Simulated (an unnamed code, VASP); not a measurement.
**Ga4SeS: VASP beside the unnamed code**

```
CELL_PARAMETERS angstrom
4.62627 0.00000 0.00000
0.00000 4.62627 0.00000
0.00000 0.00000 6.57325
ATOMIC_POSITIONS crystal
Ga 0.00000 0.50000 0.25794
Ga 0.50000 0.00000 0.25794
Ga 0.00000 0.50000 0.74206
Ga 0.50000 0.00000 0.74206
Se 0.00000 0.00000 0.50000
S 0.50000 0.50000 0.00000
```

Alike in both runs: task relaxation of cell and atoms; functional PBE; k mesh 4 × 4 × 4; occupations gaussian, width 0.1 eV; no spin polarisation.

|  | VASP | unnamed code |
| --- | --- | --- |
| version | VASP 6.6.1 | unnamed code |
| potentials or method | VASP PAW PBE potentials, release 64 (Ga_d, Se, S) | scalar-relativistic, plane waves, PAW |
| plane-wave cutoff (eV) | 600 | 420 |
| valence electrons in the cell | 64 | 74 |

|  | VASP | unnamed code | unnamed code less VASP |
| --- | --- | --- | --- |
| relaxed volume (Å³/atom) | 26.53 | 26.26 | -0.267 |
| relaxed length of the cell vector where the two differ most in proportion (Å) | 6.881 | 6.708 | -0.1734 |

VASP's potentials hold 64 valence electrons a cell and the unnamed code's 74, so a difference there can come from the potentials and not from the codes.

Time and hardware:

|  | VASP | unnamed code |
| --- | --- | --- |
| wall time | not given | 9.7 s |
| run on | 1 core | 1 thread |
| processor | Intel Xeon 6975P-C (Granite Rapids) | AMD EPYC 9R45 (Zen 5) |
| launch command | `mpirun -np 1 vasp_std > vasp.out` | `dft run input.yaml --threads 1 --pin off --max-ram 2560MiB --backend cpu --events-out ev --progress --plain --runs-dir out` |

Each time is that of a single run on a host shared with other jobs, which can slow it. The unnamed code's time covers its whole relaxation, of 4 steps. The unnamed code was a development build. These times show the scale of the cost.
